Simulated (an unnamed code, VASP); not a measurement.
Two plane-wave programs on HBr

```
H Br
1.0
     3.25392   -2.70443    0.00000
     3.25392    2.70443    0.00000
     0.00000    0.00000    5.45231
H Br
2 2
Cartesian
  3.2539 -2.4019 3.7169
  3.2539 2.4019 0.9907
  3.2539 -1.3596 2.7114
  3.2539 1.3596 5.4375
```

Alike in both runs: functional r2SCAN; k mesh 6 × 6 × 4; occupations gaussian, width 0.02 eV; no spin polarisation.

The unnamed code relaxed the structure, and its values are those at the end. VASP's run is a single point on that final structure, the one shown.

|  | VASP | unnamed code |
| --- | --- | --- |
| version | VASP 6.6.1 | unnamed code |
| potentials or method | VASP PAW PBE potentials, release 64 (H, Br), cutoff 520 eV | scalar-relativistic, plane waves, PAW |
| valence electrons in the cell | 16 | 16 |

|  | VASP | unnamed code | unnamed code less VASP |
| --- | --- | --- | --- |
| gap on the k mesh at the Fermi level (eV) | 5.34 | 5.35 | +0.008 |
| least direct gap on the mesh (eV) | 5.34 | 5.35 | +0.008 |
| pressure (GPa) | 0.0 | 0.0 | +0.02 |
| rms of the force components (eV/Å) | 0.008 | 0.009 | +0.0013 |

VASP's potentials were made for PBE, not for r2SCAN. The functional is the same, so the differences come from potentials, cutoffs and numerics.

Cost of the runs:

- unnamed code: 10 s of wall time on 1 thread of an Intel Xeon 6975P-C (Granite Rapids), started by `dft run input.yaml --threads 1 --pin off --max-ram 2560MiB --backend cpu --events-out ev --progress --plain --runs-dir out`.

Each run was timed once on a shared host, so it is rough. The unnamed code's time covers its whole relaxation, of 2 steps. The unnamed code was a development build.
